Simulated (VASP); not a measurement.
# HgTe (F-43m) in VASP: single point with r2SCAN

Aim: the single point of HgTe with r2SCAN.

Program: VASP 6.6.1. These are calculated values, not measurements. Logs are shortened: lines on timing, memory, paths and dates and some standing lists are left out, and cuts for length are marked.

### 1 The cell of the first run

The structure is cubic, space group F-43m (No. 216). The conventional cell has a = 6.447 Å, b = 6.447 Å, c = 6.447 Å, α = 90.00°, β = 90.00°, γ = 90.00°. Within 3.7 Å of Hg (site symmetry -43m) lie 4 Te at 2.79 Å. Within 3.7 Å of Te (site symmetry -43m) lie 4 Hg at 2.79 Å.

### 2 Single point, r2SCAN

Contents of POSCAR:

```
HgTe
1.0
    0.0000000000      3.2234988908      3.2234988908
    3.2234988908      0.0000000000      3.2234988908
    3.2234988908      3.2234988908      0.0000000000
Hg Te
1 1
Direct
    0.0000000000      0.0000000000      0.0000000000
    0.2500000000      0.2500000000      0.2500000000
```

Contents of INCAR.step1:

```
SYSTEM = HgTe
PREC = Accurate ; ENCUT = 550
ISMEAR = -4 ; SIGMA = 0.1
LREAL = .FALSE. ; LASPH = .TRUE.
NELM = 120 ; NBANDS = 16
GGA = PE ; ALGO = Normal
EDIFF = 1E-5 ; LWAVE = .TRUE.
LCHARG = .FALSE. ; GGA_COMPAT = .FALSE.
```

Contents of INCAR.step2:

```
SYSTEM = HgTe
PREC = Accurate ; ENCUT = 550
EDIFF = 1E-6 ; ISMEAR = -4
SIGMA = 0.1 ; LREAL = .FALSE.
LASPH = .TRUE. ; NELM = 120
ALGO = Normal ; ISIF = 2
LWAVE = .FALSE. ; LCHARG = .FALSE.
METAGGA = R2SCAN ; LMIXTAU = .TRUE.
NBANDS = 16 ; ISTART = 1
GGA_COMPAT = .FALSE.
```

Contents of KPOINTS:

```
Automatic mesh
0
G
  10 10 10
  0 0 0
```

Potentials or basis: VASP PAW PBE potentials, release 64 (Hg, Te).

On the command line:

```
cat potpaw_PBE.64/Hg/POTCAR potpaw_PBE.64/Te/POTCAR > POTCAR
cp INCAR.step1 INCAR
mpirun -np 1 vasp_std > vasp.out
cp INCAR.step2 INCAR
mpirun -np 1 vasp_std > vasp.out
```

OUTCAR:

```text
SYSTEM = HgTe
   PREC = Accurate
   ENCUT = 550
   EDIFF = 1E-6
   ISMEAR = -4
   LREAL = .FALSE.
   LASPH = .TRUE.
   NELM = 120
   ISIF = 2
   METAGGA = R2SCAN
   ISTART = 1

 ion  position               nearest neighbor table
   1  0.000  0.000  0.000-   2 2.79   2 2.79   2 2.79   2 2.79
   2  0.250  0.250  0.250-   1 2.79   1 2.79   1 2.79   1 2.79

  LATTYP: Found a face centered cubic cell.
 ALAT       =     6.4469977816

  Lattice vectors:

 A1 = (   0.0000000000,   3.2234988908,   3.2234988908)
 A2 = (   3.2234988908,   0.0000000000,   3.2234988908)
 A3 = (   3.2234988908,   3.2234988908,   0.0000000000)

Analysis of symmetry for initial positions (statically):
=====================================================================
 Subroutine PRICEL returns:
 Original cell was already a primitive cell.

 Routine SETGRP: Setting up the symmetry group for a
 face centered cubic supercell.

 Subroutine GETGRP returns: Found 24 space group operations
 (whereof 24 operations were pure point group operations)
 out of a pool of 48 trial point group operations.

The static configuration has the point symmetry T_d .

Analysis of symmetry for dynamics (positions and initial velocities):
=====================================================================
 Subroutine PRICEL returns:
 Original cell was already a primitive cell.

 Routine SETGRP: Setting up the symmetry group for a
 face centered cubic supercell.

 Subroutine GETGRP returns: Found 24 space group operations
 (whereof 24 operations were pure point group operations)
 out of a pool of 48 trial point group operations.

The dynamic configuration has the point symmetry T_d .

 Subroutine INISYM returns: Found 24 space group operations
 (whereof 24 operations are pure point group operations),
 and found     1 'primitive' translations

----------------------------------------------------------------------------------------

                                     Primitive cell

  volume of cell :      66.9904

  direct lattice vectors                    reciprocal lattice vectors
     0.000000000  3.223498891  3.223498891    -0.155110958  0.155110958  0.155110958
     3.223498891  0.000000000  3.223498891     0.155110958 -0.155110958  0.155110958
     3.223498891  3.223498891  0.000000000     0.155110958  0.155110958 -0.155110958

  length of vectors
     4.558715850  4.558715850  4.558715850     0.268660059  0.268660059  0.268660059

  position of ions in fractional coordinates (direct lattice)
     0.000000000  0.000000000  0.000000000
     0.250000000  0.250000000  0.250000000

  ion indices of the primitive-cell ions
   primitive index   ion index
                 1           1
                 2           2

----------------------------------------------------------------------------------------

 KPOINTS: Automatic mesh

Automatic generation of k-mesh.
 Grid dimensions read from file:
 generate k-points for:   10   10   10

 Generating k-lattice:

  Cartesian coordinates                     Fractional coordinates (reciprocal lattice)
    -0.015511096  0.015511096  0.015511096     0.100000000  0.000000000  0.000000000
     0.015511096 -0.015511096  0.015511096     0.000000000  0.100000000  0.000000000
     0.015511096  0.015511096 -0.015511096     0.000000000  0.000000000  0.100000000

  Length of vectors
     0.026866006  0.026866006  0.026866006

  Shift w.r.t. Gamma in fractional coordinates (k-lattice)
     0.000000000  0.000000000  0.000000000

 TETIRR: Found    148 inequivalent tetrahedra from     6000

 Subroutine IBZKPT returns following result:
 ===========================================

 Found     47 irreducible k-points:

 Following reciprocal coordinates:
            Coordinates               Weight
  0.000000  0.000000  0.000000      1.000000
  0.100000  0.000000  0.000000      8.000000
  0.200000  0.000000  0.000000      8.000000
  0.300000  0.000000  0.000000      8.000000
  0.400000  0.000000  0.000000      8.000000
  0.500000  0.000000  0.000000      4.000000
[... 16 lines left out ...]
  0.300000  0.300000  0.000000      6.000000
  0.400000  0.300000  0.000000     24.000000
 [... further k-points ...]
   k-points           NKPTS =     47   k-points in BZ     NKDIM =     47   number of bands    NBANDS=     16
   number of dos      NEDOS =    301   number of ions     NIONS =      2
   total plane-waves  NPLWV =  46656
   dimension x,y,z NGX =    36 NGY =   36 NGZ =   36
   dimension x,y,z NGXF=    72 NGYF=   72 NGZF=   72
   ions per type =               1   1
   NGX,Y,Z   is equivalent  to a cutoff of  13.13, 13.13, 13.13 a.u.
   NGXF,Y,Z  is equivalent  to a cutoff of  26.26, 26.26, 26.26 a.u.
 SYSTEM =  HgTe
   PREC   = accura    normal or accurate (medium, high low for compatibility)
   ISTART =      1    job   : 0-new  1-cont  2-samecut
   ICHARG =      0    charge: 1-file 2-atom 10-const
   ISPIN  =      1    spin polarized calculation?
   LNONCOLLINEAR =      F non collinear calculations
   LSORBIT =      F    spin-orbit coupling
   LASPH  =      T    aspherical Exc in radial PAW
   ENCUT  =  550.0 eV  40.42 Ry    6.36 a.u.   8.72  8.72  8.72*2*pi/ulx,y,z
   NELM   =    120;   NELMIN=  2; NELMDL=  0     # of ELM steps
   EDIFF  = 0.1E-05   stopping-criterion for ELM
   LREAL  =      F    real-space projection
   EDIFFG = 0.1E-04   stopping-criterion for IOM
   NSW    =      0    number of steps for IOM
   IBRION =     -1    ionic relax: 0-MD 1-quasi-New 2-CG
   NFREE  =      0    steps in history (QN), initial steepest desc. (CG)
   ISIF   =      2    stress and relaxation
   ISYM   =      2    0-nonsym 1-usesym 2-fastsym
   POTIM  = 0.5000    time-step for ionic-motion
   TEBEG  =    0.0;   TEEND  =   0.0 temperature during run
   PSTRESS=    0.0 pullay stress
   NELECT =      18.0000    total number of electrons
   NUPDOWN=      -1.0000    fix difference up-down
   EMIN   =  10.00;   EMAX   =-10.00  energy-range for DOS
   EFERMI =   0.00;   METHOD = LEGACY
   ISMEAR =    -4;   SIGMA  =   0.10  broadening in eV -4-tet -1-fermi 0-gaus
   EFERMI_NEDOS =   21; number of points for ismear=-14 and -15
   IALGO  =     38    algorithm
   IMIX   =      4    mixing-type and parameters
     AMIX     =   0.40;   BMIX     =  1.00
     AMIX_MAG =   1.60;   BMIX_MAG =  1.00
  volume/ion in A,a.u.               =      33.50       226.04
  Fermi-wavevector in a.u.,A,eV,Ry     =   1.056399  1.996305 15.183825  1.115980
  Thomas-Fermi vector in A             =   2.191634
   LORBIT       =      0    0 simple, 1 ext, 2 COOP (PROOUT), +10 PAW based schemes
   METAGGA = R2SCAN    functional components
   LHFCALC =     F    Hartree Fock is set to
   AEXX    =    0.0000 exact exchange contribution
   IVDW    =     0    specifies the selected vdW correction
   LEPSILON=     F    determine dielectric tensor
   LRPA    =     F    only Hartree local field effects (RPA)
 non-spin polarized calculation
 Fermi weights with tetrahedron method witout Bloechl corrections
  energy-cutoff  :      550.00
  volume of cell :       66.99
 maximum number of plane-waves:      1984
   NGX = 17   NGY = 17   NGZ = 17

 number of electron      18.0000001 magnetization

 Free energy of the ion-electron system (eV)
  ---------------------------------------------------
  ext. energy  EPLUGINS =         0.00000000
  ---------------------------------------------------
  free energy    TOTEN  =       -75.12976140 eV

  energy without entropy =      -75.12976140  energy(sigma->0) =      -75.12976140

 E-fermi :   2.9573     XC(G=0):  -9.3559

 val. band max:        2.9555634437   @ k =   0.0000   0.0000   0.0000
 cond. band min:       2.9555634731   @ k =   0.0000   0.0000   0.0000
 fundamental gap:      0.0000000294
 Fermi energy:         2.9572994588

 k-point     1 :       0.0000    0.0000    0.0000
  band No.  band energies     occupation
      1      -9.5150      2.00000
      2      -4.7368      2.00000
      3      -4.7368      2.00000
      4      -4.7368      2.00000
      5      -4.1523      2.00000
      6      -4.1523      2.00000
[... 8 lines left out ...]
     15      13.0067      0.00000
     16      13.0067      0.00000

 k-point     2 :       0.1000    0.0000    0.0000
  band No.  band energies     occupation
      1      -9.4616      2.00000
      2      -4.7216      2.00000
      3      -4.7216      2.00000
      4      -4.7170      2.00000
      5      -4.1539      2.00000
      6      -4.1539      2.00000
[... 8 lines left out ...]
     15      12.3018      0.00000
     16      12.3018      0.00000

 k-point     3 :       0.2000    0.0000    0.0000
  band No.  band energies     occupation
      1      -9.3168      2.00000
      2      -4.6835      2.00000
      3      -4.6835      2.00000
      4      -4.6385      2.00000
      5      -4.1550      2.00000
      6      -4.1550      2.00000
[... 8 lines left out ...]
     15      11.8894      0.00000
     16      11.8894      0.00000

 k-point     4 :       0.3000    0.0000    0.0000
  band No.  band energies     occupation
      1      -9.1280      2.00000
      2      -4.6408      2.00000
      3      -4.6408      2.00000
      4      -4.4523      2.00000
      5      -4.1493      2.00000
      6      -4.1493      2.00000
[... 8 lines left out ...]
     15      12.0985      0.00000
     16      12.0985      0.00000
[... 324 lines left out ...]
 k-point    22 :      -0.2000    0.2000    0.0000
  band No.  band energies     occupation
      1      -9.0622      2.00000
      2      -4.6199      2.00000
      3      -4.5978      2.00000
      4      -4.4405      2.00000
      5      -4.1759      2.00000
      6      -4.1145      2.00000
[... 8 lines left out ...]
     15      12.9497      0.00000
     16      13.1922      0.00000

 k-point    23 :       0.3000    0.3000    0.0000
  band No.  band energies     occupation
      1      -8.9943      2.00000
      2      -4.6089      2.00000
      3      -4.5126      2.00000
      4      -4.5126      2.00000
      5      -4.1501      2.00000
      6      -4.1085      2.00000
[... 8 lines left out ...]
     15      13.4388      0.00000
     16      14.5010      0.00000

 k-point    24 :       0.4000    0.3000    0.0000
  band No.  band energies     occupation
      1      -8.8647      2.00000
      2      -4.5643      2.00000
      3      -4.4650      2.00000
      4      -4.4312      2.00000
      5      -4.1023      2.00000
      6      -4.0476      2.00000
[... 8 lines left out ...]
     15      13.7358      0.00000
     16      14.9316      0.00000

 [... further k-points ...]

------------------------ aborting loop because EDIFF is reached ----------------------------------------

  FORCE on cell =-STRESS in cart. coord.  units (eV):
  Direction    XX          YY          ZZ          XY          YZ          ZX
  --------------------------------------------------------------------------------------
  -------------------------------------------------------------------------------------
  Total        1.1624809      1.1624809      1.1624809      0.0000000      0.0000000      0.0000000
  in kB       27.8024987     27.8024987     27.8024987      0.0000000      0.0000000      0.0000000
  external PRESSURE =      27.8024987 kB  Pullay stress =       0.0000000 kB

 VOLUME and BASIS-vectors are now :
 -----------------------------------------------------------------------------
  energy-cutoff  :      550.00
  volume of cell :       66.99
      direct lattice vectors                 reciprocal lattice vectors
     0.000000000  3.223498891  3.223498891    -0.155110958  0.155110958  0.155110958
     3.223498891  0.000000000  3.223498891     0.155110958 -0.155110958  0.155110958
     3.223498891  3.223498891  0.000000000     0.155110958  0.155110958 -0.155110958

 POSITION                                       TOTAL-FORCE (eV/Angst)
 -----------------------------------------------------------------------------------
      0.00000      0.00000      0.00000        -0.000000     -0.000000     -0.000000
      1.61175      1.61175      1.61175         0.000000      0.000000      0.000000
 -----------------------------------------------------------------------------------
    total drift:                                0.000000      0.000000     -0.000000

  FREE ENERGIE OF THE ION-ELECTRON SYSTEM (eV)
  ---------------------------------------------------
  free  energy   TOTEN  =       -75.1297613988 eV

  energy  without entropy=      -75.1297613988  energy(sigma->0) =      -75.12976140
```

Wall time 3.3 min (1 thread of Intel Xeon 8481C, shared host); peak memory 0.25 GiB.

Results:

* Free energy: -75.1298 eV
* Pressure: 2.8 GPa
* Band gap on the k mesh: zero (filled and empty bands touch)

Levels at points of the mesh, in eV from the Fermi level:
```csv
k point,band 6,band 7,band 8,band 9,band 10,band 11,band 12,band 13
"(0.00, 0.00, 0.00)",-7.11,-0.39,0.00,0.00,0.00,4.54,4.54,4.54
"(0.50, 0.00, 0.00)",-6.78,-5.71,-1.04,-1.04,0.95,5.36,5.36,7.16
"(0.50, 0.50, 0.00)",-6.61,-5.64,-2.40,-2.40,2.08,2.71,8.75,9.48
```

Caveat: semilocal functionals underestimate gaps, and a narrow one can read as zero; the PAW data sets were made with another functional, which shifts forces and pressure a little; spin-orbit coupling is left out, which moves the levels of the heavy elements; tetrahedron occupations give inexact forces and stress in metals.
